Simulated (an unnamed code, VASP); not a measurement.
## CsI in VASP and in the unnamed code

```
Cs I
1.0
     4.43454    0.00000    0.00000
     0.00000    4.43454    0.00000
     0.00000    0.00000    4.43454
Cs I
1 1
Direct
  0.00000 0.00000 0.00000
  0.50000 0.50000 0.50000
```

Alike in both runs: task single point; functional r2SCAN; k mesh 6 × 6 × 6; occupations gaussian, width 0.02 eV; no spin polarisation.

|  | VASP | unnamed code |
| --- | --- | --- |
| version | VASP 6.6.1 | unnamed code |
| potentials or method | VASP PAW PBE potentials, release 64 (Cs_sv, I), cutoff 550 eV | scalar-relativistic, plane waves, PAW |
| valence electrons in the cell | 16 | 26 |

```tsv
	VASP	unnamed code	unnamed code less VASP
gap on the k mesh at the Fermi level (eV)	4.46	4.48	+0.019
least direct gap on the mesh (eV)	4.53	4.54	+0.015
pressure (GPa)	2.0	1.9	-0.06
```

VASP's potentials were made for PBE, not for r2SCAN. VASP's potentials hold 16 valence electrons a cell and the unnamed code's 26, so a difference there can come from the potentials and not from the codes.

Neither program's run includes spin-orbit coupling.

Time and hardware:

|  | VASP | unnamed code |
| --- | --- | --- |
| wall time | not given | 9.4 s |
| run on | 1 core | 1 thread |
| processor | Intel Xeon Platinum 8259CL (Skylake/Cascade Lake) | not recorded |
| launch command | `mpirun -np 1 vasp_std > vasp.out` | `dft run input.yaml --threads 1 --pin off --max-ram 1331MiB --backend cpu --events-out ev --progress --plain --runs-dir out` |

Each time is that of a single run on a shared host, so it is rough. A time includes anything else that the run computed. The unnamed code was a development build. These times show the scale of the cost.
